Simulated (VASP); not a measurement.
Here is a VASP 6.6.1 calculation.

The input INCAR:

```
ALGO = Normal ; DIPOL = 0.5 0.5 0.622
EDIFF = 1E-6 ; ENCUT = 400
GGA = PS ; GGA_COMPAT = F
IDIPOL = 3 ; ISIF = 2
ISMEAR = 0 ; IVDW = 12
LASPH = T ; LCHARG = F
LDIPOL = T ; LREAL = F
LWAVE = F ; NBANDS = 20
NELM = 120 ; NELMDL = -8
PREC = Accurate ; SIGMA = 0.04
```

File KPOINTS:

```
k-points
0
Gamma
  12 12 1
```

File POSCAR:

```
MoSeS
1.0
    3.2080239989      0.0000000000      0.0000000000
   -1.6040119995      2.7782302790      0.0000000000
    0.0000000000      0.0000000000     24.7600000000
S Mo Se
1 1 1
Direct
    0.3333333333      0.6666666667      0.5582023082
    0.0000000000      0.0000000000      0.6194214253
    0.3333333333      0.6666666667      0.6877264681
```

Potentials or basis: VASP PAW PBE potentials, release 64 (S, Mo_sv, Se).

The run is started by

```console
$ cat potpaw_PBE.64/S/POTCAR potpaw_PBE.64/Mo_sv/POTCAR potpaw_PBE.64/Se/POTCAR > POTCAR
$ mpirun -np 1 vasp_std > vasp.out
```

Q: What does it give for the band gap on the k mesh?

A: 1.68 eV.

Q: What does it give for the largest force?

A: 0.079 eV/Å.

Forces on the atoms (eV/Å):
```
S    0.000  0.000 -0.079
Mo   0.000  0.000  0.009
Se   0.000  0.000  0.070
```

Caveat: the PAW data sets were made with another functional, which shifts forces and pressure a little.

The PBEsol+D3(BJ) single point behind this (3 atoms in its input) took 3.9 min on one MPI rank of AMD EPYC 7R13. The host was shared, so the time is rough.
